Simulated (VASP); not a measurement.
Write the native input for VASP 6.6.1 that does the following.

```yaml
Task: relaxation of cell and atoms
Functional: PBE
Potentials_or_basis: VASP PAW PBE potentials, release 64 (Co, Si)
Cutoff: 600 eV
k_mesh: 16 × 16 × 16
Occupations: fermi-dirac, width 0.08 eV
Spin: no spin polarisation
Target_pressure: 68 GPa
Dipole_correction: no
Further_INCAR_settings: ALGO = Normal; EDIFF = 1e-06; IBRION = 2; EDIFFG = -0.005; NSW = 60; ISIF = 3
```

The structure of CoSi (rocksalt type) lies in POSCAR:

```
CoSi
1.0
    0.0000000000      2.1464766656      2.1464766656
    2.1464766656      0.0000000000      2.1464766656
    2.1464766656      2.1464766656      0.0000000000
Co Si
1 1
Direct
    0.0000000000      0.0000000000      0.0000000000
    0.5000000000      0.5000000000      0.5000000000
```

The input as run:

INCAR

```
PREC = Accurate ; ENCUT = 600
EDIFF = 1E-6 ; ISMEAR = -1
SIGMA = 0.08 ; LREAL = False
LASPH = True ; NELM = 100
ALGO = Normal ; ISIF = 3
LWAVE = False ; LCHARG = False
GGA = PE ; IBRION = 2
NSW = 60 ; EDIFFG = -0.005
PSTRESS = 680.0
```

KPOINTS

```
Automatic mesh
0
Gamma
  16 16 16
```

Potentials or basis: VASP PAW PBE potentials, release 64 (Co, Si).

Launch:

```console
$ cat potpaw_PBE.64/Co/POTCAR potpaw_PBE.64/Si/POTCAR > POTCAR
$ mpirun -np 1 vasp_std > vasp.out
```

Results of the run:

The relaxed volume is 9.91 Å³/atom and the relaxed cell is a = 3.038 Å, b = 3.038 Å, c = 3.038 Å, α = 60.00°, β = 60.00°, γ = 60.00°. The space group after relaxing (to 0.1 Å) is Fm-3m (No. 225), the energy change on relaxing (the run minimises the enthalpy) is -8.2 meV/atom and the ionic steps are 3. The pressure after relaxing is 68.1 GPa. The band gap on the k mesh is zero (an odd number of electrons rules out a gap without spin polarisation).

Caveat: the cell is relaxed towards a set pressure, so the run minimises the enthalpy, not the energy; the run has no spin polarisation.

Wall time 55 s on 1 thread of Intel(R) Xeon(R) Platinum 8175M CPU @ 2.50GHz (Skylake/Cascade Lake) (shared host), peak memory 0.17 GiB.
